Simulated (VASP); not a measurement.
# Si in VASP: notebook

The runs below take Si through single point, with r2SCAN.

Program: VASP 6.6.1. These are calculated values, not measurements. Logs are shortened: lines on timing, memory, paths and dates and some standing lists are left out, and cuts for length are marked.

## (1) The cell of the first run

The typed cell holds 2 atoms: a = 3.811 Å, b = 3.811 Å, c = 3.849 Å, α = 119.69°, β = 60.31°, γ = 120.00°.

## (2) Single point, r2SCAN

POSCAR reads:

```
Si
1.0
    3.8106171527      0.0000000106      0.0003728458
   -1.9053085672      3.3000912636     -0.0003728458
    1.9056199010     -1.1002101628      3.1573977915
Si
2
Direct
   -0.0006569055      0.0006569055      0.0019694769
    0.7506569055      0.2493430945      0.7480305231
```

INCAR.step1 reads:

```
SYSTEM = Si
PREC = Accurate ; ENCUT = 520
ISMEAR = 0 ; SIGMA = 0.02
LREAL = .FALSE. ; LASPH = .TRUE.
NELM = 60 ; NBANDS = 11
ISYM = 0 ; GGA = PE
ALGO = Normal ; EDIFF = 1E-4
LWAVE = .TRUE. ; LCHARG = .FALSE.
```

INCAR.step2 reads:

```
SYSTEM = Si
PREC = Accurate ; ENCUT = 520
EDIFF = 1E-6 ; ISMEAR = 0
SIGMA = 0.02 ; LREAL = .FALSE.
LASPH = .TRUE. ; NELM = 60
ALGO = Normal ; ISIF = 2
LWAVE = .FALSE. ; LCHARG = .FALSE.
METAGGA = R2SCAN ; LMIXTAU = .TRUE.
NBANDS = 11 ; ISYM = 0
ISTART = 1
```

KPOINTS reads:

```
regular mesh
0
G
  9 9 8
  0 0 0
```

Potentials or basis: VASP PAW PBE potentials, release 64 (Si).

Run with:

```bash
cat potpaw_PBE.64/Si/POTCAR > POTCAR
cp INCAR.step1 INCAR
mpirun -np 1 vasp_std > vasp.out
cp INCAR.step2 INCAR
mpirun -np 1 vasp_std > vasp.out
```

OUTCAR:

```text
SYSTEM = Si
   PREC = Accurate
   ENCUT = 520
   EDIFF = 1E-6
   ISMEAR = 0
   LREAL = .FALSE.
   LASPH = .TRUE.
   NELM = 60
   ISIF = 2
   METAGGA = R2SCAN
   ISYM = 0
   ISTART = 1

 ion  position               nearest neighbor table
   1  0.999  0.001  0.002-   2 2.34   2 2.34   2 2.34   2 2.36
   2  0.751  0.249  0.748-   1 2.34   1 2.34   1 2.34   1 2.36

IMPORTANT INFORMATION: All symmetrisations will be switched off!
NOSYMM: (Re-)initialisation of all symmetry stuff for point group C_1.

----------------------------------------------------------------------------------------

                                     Primitive cell

  volume of cell :      39.7024

  direct lattice vectors                    reciprocal lattice vectors
     3.810617153  0.000000011  0.000372846     0.262435015  0.151504995 -0.105597734
    -1.905308567  3.300091264 -0.000372846    -0.000010333  0.303027888  0.105597734
     1.905619901 -1.100210163  3.157397792    -0.000030991  0.000017893  0.316741446

  length of vectors
     3.810617171  3.810617171  3.848507558     0.320899957  0.320899957  0.316741448

  position of ions in fractional coordinates (direct lattice)
     0.999343094  0.000656906  0.001969477
     0.750656906  0.249343094  0.748030523

  ion indices of the primitive-cell ions
   primitive index   ion index
                 1           1
                 2           2

----------------------------------------------------------------------------------------

 KPOINTS: regular mesh

Automatic generation of k-mesh.
 Grid dimensions read from file:
 generate k-points for:    9    9    8

 Generating k-lattice:

  Cartesian coordinates                     Fractional coordinates (reciprocal lattice)
     0.029159446  0.016833888 -0.011733082     0.111111111 -0.000000000 -0.000000000
    -0.000001148  0.033669765  0.011733082     0.000000000  0.111111111  0.000000000
    -0.000003874  0.000002237  0.039592681     0.000000000  0.000000000  0.125000000

  Length of vectors
     0.035655551  0.035655551  0.039592681

  Shift w.r.t. Gamma in fractional coordinates (k-lattice)
     0.000000000  0.000000000  0.000000000

 Subroutine IBZKPT returns following result:
 ===========================================

 Found    325 irreducible k-points:

 Following reciprocal coordinates:
            Coordinates               Weight
  0.000000  0.000000  0.000000      1.000000
  0.111111 -0.000000  0.000000      2.000000
[... 48 lines left out ...]
   ISYM   =      0    0-nonsym 1-usesym 2-fastsym
   POTIM  = 0.5000    time-step for ionic-motion
   TEBEG  =    0.0;   TEEND  =   0.0 temperature during run
   PSTRESS=    0.0 pullay stress
   NELECT =       8.0000    total number of electrons
   NUPDOWN=      -1.0000    fix difference up-down
   EMIN   =  10.00;   EMAX   =-10.00  energy-range for DOS
   EFERMI =   0.00;   METHOD = LEGACY
   ISMEAR =     0;   SIGMA  =   0.02  broadening in eV -4-tet -1-fermi 0-gaus
   EFERMI_NEDOS =   21; number of points for ismear=-14 and -15
   IALGO  =     38    algorithm
   IMIX   =      4    mixing-type and parameters
     AMIX     =   0.40;   BMIX     =  1.00
     AMIX_MAG =   1.60;   BMIX_MAG =  1.00
  volume/ion in A,a.u.               =      19.85       133.96
  Fermi-wavevector in a.u.,A,eV,Ry     =   0.959767  1.813698 12.533056  0.921154
  Thomas-Fermi vector in A             =   2.088993
   LORBIT       =      0    0 simple, 1 ext, 2 COOP (PROOUT), +10 PAW based schemes
   METAGGA = R2SCAN    functional components
   LHFCALC =     F    Hartree Fock is set to
   AEXX    =    0.0000 exact exchange contribution
   IVDW    =     0    specifies the selected vdW correction
   LEPSILON=     F    determine dielectric tensor
   LRPA    =     F    only Hartree local field effects (RPA)
 non-spin polarized calculation
 Gauss-broadening in eV      SIGMA  =   0.02
  energy-cutoff  :      520.00
  volume of cell :       39.70
 maximum number of plane-waves:      1080
   NGX = 15   NGY = 15   NGZ = 15

 number of electron       8.0000000 magnetization

 Free energy of the ion-electron system (eV)
  ---------------------------------------------------
  ext. energy  EPLUGINS =         0.00000000
  ---------------------------------------------------
  free energy    TOTEN  =       -17.54398314 eV

  energy without entropy =      -17.54398314  energy(sigma->0) =      -17.54398314

 E-fermi :   5.9741     XC(G=0):  -9.8889

 val. band max:        5.8767686596   @ k =   0.0000   0.0000   0.0000
 cond. band min:       6.5821561398   @ k =  -0.4444   0.4444   0.0000
 fundamental gap:      0.7053874802
 Fermi energy:         5.9740937858

 k-point     1 :       0.0000    0.0000    0.0000
  band No.  band energies     occupation
      1      -6.7616      2.00000
      2       5.7245      2.00000
      3       5.8763      2.00000
      4       5.8768      2.00000
      5       8.4542      0.00000
      6       8.6436      0.00000
      7       8.6457      0.00000
      8       9.9437      0.00000
      9      13.9557      0.00000
     10      13.9588      0.00000
     11      14.5722      0.00000
[... 309 lines left out ...]
 k-point    24 :       0.2222    0.2222   -0.0000
  band No.  band energies     occupation
      1      -4.9955      2.00000
      2       0.6920      2.00000
      3       2.3085      2.00000
      4       4.6548      2.00000
      5       8.8009      0.00000
      6      10.4304      0.00000
      7      10.8398      0.00000
      8      12.2075      0.00000
      9      12.3707      0.00000
     10      17.2438      0.00000
     11      18.6688      0.00000

 [... further k-points ...]

------------------------ aborting loop because EDIFF is reached ----------------------------------------

  FORCE on cell =-STRESS in cart. coord.  units (eV):
  Direction    XX          YY          ZZ          XY          YZ          ZX
  --------------------------------------------------------------------------------------
  -------------------------------------------------------------------------------------
  Total        0.5334176      0.5353388     -0.0621800      0.0016640     -0.0008076      0.0013987
  in kB       21.5259115     21.6034401     -2.5092550      0.0671495     -0.0325918      0.0564429
  external PRESSURE =      13.5400322 kB  Pullay stress =       0.0000000 kB

 VOLUME and BASIS-vectors are now :
 -----------------------------------------------------------------------------
  energy-cutoff  :      520.00
  volume of cell :       39.70
      direct lattice vectors                 reciprocal lattice vectors
     3.810617153  0.000000011  0.000372846     0.262435015  0.151504995 -0.105597734
    -1.905308567  3.300091264 -0.000372846    -0.000010333  0.303027888  0.105597734
     1.905619901 -1.100210163  3.157397792    -0.000030991  0.000017893  0.316741446

 POSITION                                       TOTAL-FORCE (eV/Angst)
 -----------------------------------------------------------------------------------
      3.81062      0.00000      0.00659        -0.000851      0.000492     -0.010328
      3.81085     -0.00014      2.36202         0.000851     -0.000492      0.010328
 -----------------------------------------------------------------------------------
    total drift:                                0.000000      0.000000      0.000000

  FREE ENERGIE OF THE ION-ELECTRON SYSTEM (eV)
  ---------------------------------------------------
  free  energy   TOTEN  =       -17.5439831427 eV

  energy  without entropy=      -17.5439831427  energy(sigma->0) =      -17.54398314
```

OUTCAR.step1:

```text
SYSTEM = Si
   PREC = Accurate
   ENCUT = 520
   ISMEAR = 0
   LREAL = .FALSE.
   LASPH = .TRUE.
[... 520 lines left out ...]
      3.81062      0.00000      0.00659        -0.000775      0.000448     -0.001458
      3.81085     -0.00014      2.36202         0.000775     -0.000448      0.001458
 -----------------------------------------------------------------------------------
    total drift:                               -0.000000      0.000000     -0.000000

  FREE ENERGIE OF THE ION-ELECTRON SYSTEM (eV)
  ---------------------------------------------------
  free  energy   TOTEN  =       -10.8355985089 eV

  energy  without entropy=      -10.8355985089  energy(sigma->0) =      -10.83559851
```

Wall time 4.1 min (1 thread of Intel Xeon Platinum 8488C (Sapphire Rapids), shared host); peak memory 0.24 GiB.

What came out:

* Free energy: -17.5440 eV
* Pressure: 1.4 GPa
* Largest force: 0.010 eV/Å
* Band gap on the k mesh: 0.71 eV (least direct gap 2.58 eV)

Forces in eV/Å, atoms in the order of the input:
```
Si  -0.001  0.000 -0.010
Si   0.001  0.000  0.010
```

Caveat: the PAW data sets were made with another functional, which shifts forces and pressure a little. A k mesh can miss the band edges.

(Continued in part 2 of 2.)
